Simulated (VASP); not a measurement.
A run of VASP 6.6.1 is set up as follows.

File INCAR:

```
SYSTEM = CoO
PREC = Accurate ; ENCUT = 600
EDIFF = 1E-7 ; ISMEAR = 0
SIGMA = 0.1 ; LREAL = .False.
LASPH = .True. ; NELM = 120
ALGO = Normal ; ISIF = 3
LWAVE = .False. ; LCHARG = .False.
GGA = PE ; IBRION = 2
NSW = 100 ; EDIFFG = -0.002
GGA_COMPAT = .False. ; NELMIN = 4
```

Contents of KPOINTS:

```
regular mesh
0
Gamma
  18 18 18
  0 0 0
```

The input POSCAR:

```
CoO
1.0
    0.0000000000      2.0507670433      2.0507670433
    2.0507670433      0.0000000000      2.0507670433
    2.0507670433      2.0507670433      0.0000000000
Co O
1 1
Direct
    0.0000000000      0.0000000000      0.0000000000
    0.5000000000      0.5000000000      0.5000000000
```

Potentials or basis: VASP PAW PBE potentials, release 64 (Co, O).

The run is started by

```console
$ cat potpaw_PBE.64/Co/POTCAR potpaw_PBE.64/O/POTCAR > POTCAR
$ mpirun -np 1 vasp_std > vasp.out
```

Task: What does it give for the band gap on the k mesh?

Result: Zero (an odd number of electrons rules out a gap without spin polarisation).

Task: Predict the relaxed cell.

Result: a = 2.900 Å, b = 2.900 Å, c = 2.900 Å, α = 60.00°, β = 60.00°, γ = 60.00°.

Task: Predict the space group after relaxing (to 0.1 Å).

Result: Fm-3m (No. 225).

Final structure:
```yaml
crystal:
  lattice:
    - [0.00000, 2.05045, 2.05045]
    - [2.05045, 0.00000, 2.05045]
    - [2.05045, 2.05045, 0.00000]
  atoms:
    - { symbol: Co, position: [0.00000, 0.00000, 0.00000] }
    - { symbol: O, position: [0.50000, 0.50000, 0.50000] }
```

Caveat: an odd number of electrons without spin polarisation forces a metal; a magnetic or distorted state may lie lower; the run has no spin polarisation; semilocal functionals often make such compounds metallic where correlation or magnetic order opens a gap, which also shifts bond lengths. With open d or f shells a metallic result of PBE can be an artefact of self-interaction; +U or a hybrid may open a gap.

The PBE cell relaxation behind this (2 atoms in its input) took 57 s of wall time on one MPI rank of Intel Xeon 8481C. The host was shared with other jobs.
